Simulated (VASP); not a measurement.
# V (Im-3m) in VASP: a series of runs, part 2 of 2

VASP 6.6.1. The steps go on from the part before.

## 5. Single point, PBE+D4, collinear spin, ferromagnetic start

File INCAR:

```
PREC = Accurate
ENCUT = 500
EDIFF = 1E-6
ISMEAR = -1
SIGMA = 0.05
LREAL = False
LASPH = True
NELM = 200
ALGO = Normal
ISIF = 2
LWAVE = False
LCHARG = False
ISPIN = 2
MAGMOM = 1.5
LORBIT = 11
LMAXMIX = 4
GGA = PE
IVDW = 13
NBANDS = 16
GGA_COMPAT = False
```

File KPOINTS:

```
Automatic mesh
0
Gamma
  11 11 11
  0.5 0.5 0.5
```

File POSCAR:

```
V
1.0
   -1.5143500000      1.5143500000      1.5143500000
    1.5143500000     -1.5143500000      1.5143500000
    1.5143500000      1.5143500000     -1.5143500000
V
1
Direct
    0.0000000000      0.0000000000      0.0000000000
```

Potentials or basis: VASP PAW PBE potentials, release 64 (V_sv).

Started as:

```bash
> cat potpaw_PBE.64/V_sv/POTCAR > POTCAR
> mpirun -np 1 vasp_std > vasp.out
```

OUTCAR:

```text
PREC = Accurate
   ENCUT = 500
   EDIFF = 1E-6
   ISMEAR = -1
   LREAL = False
   LASPH = True
   NELM = 200
   ISIF = 2
   ISPIN = 2
   LORBIT = 11
   GGA = PE
   IVDW = 13

 ion  position               nearest neighbor table
   1  0.000  0.000  0.000-

  LATTYP: Found a body centered cubic cell.
 ALAT       =     3.0287000000

  Lattice vectors:

 A1 = (  -1.5143500000,   1.5143500000,   1.5143500000)
 A2 = (   1.5143500000,  -1.5143500000,   1.5143500000)
 A3 = (   1.5143500000,   1.5143500000,  -1.5143500000)

Analysis of symmetry for initial positions (statically):
=====================================================================
 Subroutine PRICEL returns:
 Original cell was already a primitive cell.

 Routine SETGRP: Setting up the symmetry group for a
 body centered cubic supercell.

 Subroutine GETGRP returns: Found 48 space group operations
 (whereof 48 operations were pure point group operations)
 out of a pool of 48 trial point group operations.

The static configuration has the point symmetry O_h .

Analysis of symmetry for dynamics (positions and initial velocities):
=====================================================================
 Subroutine PRICEL returns:
 Original cell was already a primitive cell.

 Routine SETGRP: Setting up the symmetry group for a
 body centered cubic supercell.

 Subroutine GETGRP returns: Found 48 space group operations
 (whereof 48 operations were pure point group operations)
 out of a pool of 48 trial point group operations.

The dynamic configuration has the point symmetry O_h .

Analysis of structural, dynamic, and magnetic symmetry:
=====================================================================
 Subroutine PRICEL returns:
 Original cell was already a primitive cell.

 Routine SETGRP: Setting up the symmetry group for a
 body centered cubic supercell.

 Subroutine GETGRP returns: Found 48 space group operations
 (whereof 48 operations were pure point group operations)
 out of a pool of 48 trial point group operations.

[... 136 lines left out ...]

 number of electron      12.9999997 magnetization       0.0000878

 Free energy of the ion-electron system (eV)
  ---------------------------------------------------
  ext. energy  EPLUGINS =         0.00000000
  ---------------------------------------------------
  free energy    TOTEN  =        -8.99494579 eV

  energy without entropy =       -8.98009214  energy(sigma->0) =       -8.98751896

 E-fermi :   9.3260     XC(G=0): -12.7397

 val. band max:        9.2937945150   @ k =  -0.3182   0.3182   0.0455
 cond. band min:       9.3402822472   @ k =   0.1364   0.0455   0.0455
 fundamental gap:      0.0464877322
 Fermi energy:         9.3260167347

 spin component 1

 k-point     1 :       0.0455    0.0455    0.0455
  band No.  band energies     occupation
      1     -54.4181      1.00000
      2     -27.8935      1.00000
      3     -27.7976      1.00000
      4     -27.7976      1.00000
      5       3.2894      1.00000
      6       9.5657      0.00821
[... 435 lines left out ...]
      5       7.1490      1.00000
      6       8.3216      1.00000
[... 8 lines left out ...]
     15      34.6655      0.00000
     16      40.7396      0.00000

 [... further k-points ...]

 spin component 2

 k-point     1 :       0.0455    0.0455    0.0455
  band No.  band energies     occupation
      1     -54.4180      1.00000
      2     -27.8934      1.00000
      3     -27.7975      1.00000
      4     -27.7975      1.00000
      5       3.2894      1.00000
      6       9.5658      0.00820
[... 435 lines left out ...]
      5       7.1491      1.00000
      6       8.3217      1.00000
[... 8 lines left out ...]
     15      34.6656      0.00000
     16      40.7397      0.00000

 [... further k-points ...]

------------------------ aborting loop because EDIFF is reached ----------------------------------------

  DFT-D4 for vdW energy calculation

  Edisp (eV):   -0.31787

  FORCE on cell =-STRESS in cart. coord.  units (eV):
  Direction    XX          YY          ZZ          XY          YZ          ZX
  --------------------------------------------------------------------------------------
  -------------------------------------------------------------------------------------
  Total      -0.76128    -0.76128    -0.76128     0.00000     0.00000    -0.00000
  in kB     -87.80393   -87.80393   -87.80393     0.00000     0.00000    -0.00000
  external pressure =      -87.80 kB  Pullay stress =        0.00 kB

 VOLUME and BASIS-vectors are now :
 -----------------------------------------------------------------------------
  energy-cutoff  :      500.00
  volume of cell :       13.89
      direct lattice vectors                 reciprocal lattice vectors
    -1.514350000  1.514350000  1.514350000     0.000000000  0.330174662  0.330174662
     1.514350000 -1.514350000  1.514350000     0.330174662  0.000000000  0.330174662
     1.514350000  1.514350000 -1.514350000     0.330174662  0.330174662  0.000000000

 POSITION                                       TOTAL-FORCE (eV/Angst)
 -----------------------------------------------------------------------------------
      0.00000      0.00000      0.00000         0.000000      0.000000     -0.000000
 -----------------------------------------------------------------------------------
    total drift:                                0.000000     -0.000000      0.000000

  FREE ENERGIE OF THE ION-ELECTRON SYSTEM (eV)
  ---------------------------------------------------
  free  energy   TOTEN  =        -9.3128176075 eV

  energy  without entropy=       -9.2979639495  energy(sigma->0) =       -9.30539078

 total charge

# of ion       s       p       d       tot
------------------------------------------
    1        2.333   6.213   3.052  11.598

 magnetization (x)

# of ion       s       p       d       tot
------------------------------------------
    1       -0.000   0.000   0.000   0.000
```

Wall time 25 s (1 thread of Intel Xeon 8481C, shared host); peak memory 0.14 GiB.

What came out:

```yaml
Free_energy: -9.3128 eV
Pressure: -8.8 GPa
Net_moment: 0.00 μB per cell
Valence_electrons_inside_the_program's_atomic_spheres: V 11.60
Dispersion_energy_per_atom: -0.318 eV
```

Levels at points of the mesh, in eV from the Fermi level:
Spin up:
```
           k point  band 2  band 3  band 4  band 5  band 6  band 7  band 8  band 9  band 10  band 11
(0.50, 0.50, 0.50)  -37.67  -37.67  -37.67   -2.86   -2.86    3.57    3.57    3.57     9.92     9.92
```
Spin down:
| k point | band 2 | band 3 | band 4 | band 5 | band 6 | band 7 | band 8 | band 9 | band 10 | band 11 |
| --- | --- | --- | --- | --- | --- | --- | --- | --- | --- | --- |
| (0.50, 0.50, 0.50) | -37.67 | -37.67 | -37.67 | -2.85 | -2.85 | 3.57 | 3.57 | 3.57 | 9.92 | 9.92 |

Caveat: the cell stands under tension; the moments typed at the start vanished in this run.

## 6. The runs side by side

| smearing | gap on the mesh (eV) | pressure (GPa) | moment (μB) |
| --- | --- | --- | --- |
| fermi-dirac 0.025 eV | none | -8.7 | 0.00 |
| fermi-dirac 0.15 eV | none | -8.2 | 0.00 |
| fermi-dirac 0.25 eV | none | -6.9 | 0.00 |
| fermi-dirac 0.05 eV | none | -8.8 | 0.00 |

Alike in all rows: task single point; level PBE+D4; potentials or basis VASP PAW PBE potentials, release 64 (V_sv); spin collinear, ferromagnetic start; cell as given; k mesh 11 × 11 × 11, shifted; cutoff (eV) 500.

Caveats: the cell stands under tension; the moments typed at the start vanished in this run; so wide a smearing shifts energies and pressures (at least some runs).

Total energies depend on the potentials used, so only differences within one code and one set of settings carry meaning.

The gap in the log of VASP goes by the Fermi energy; the results here count the filled bands.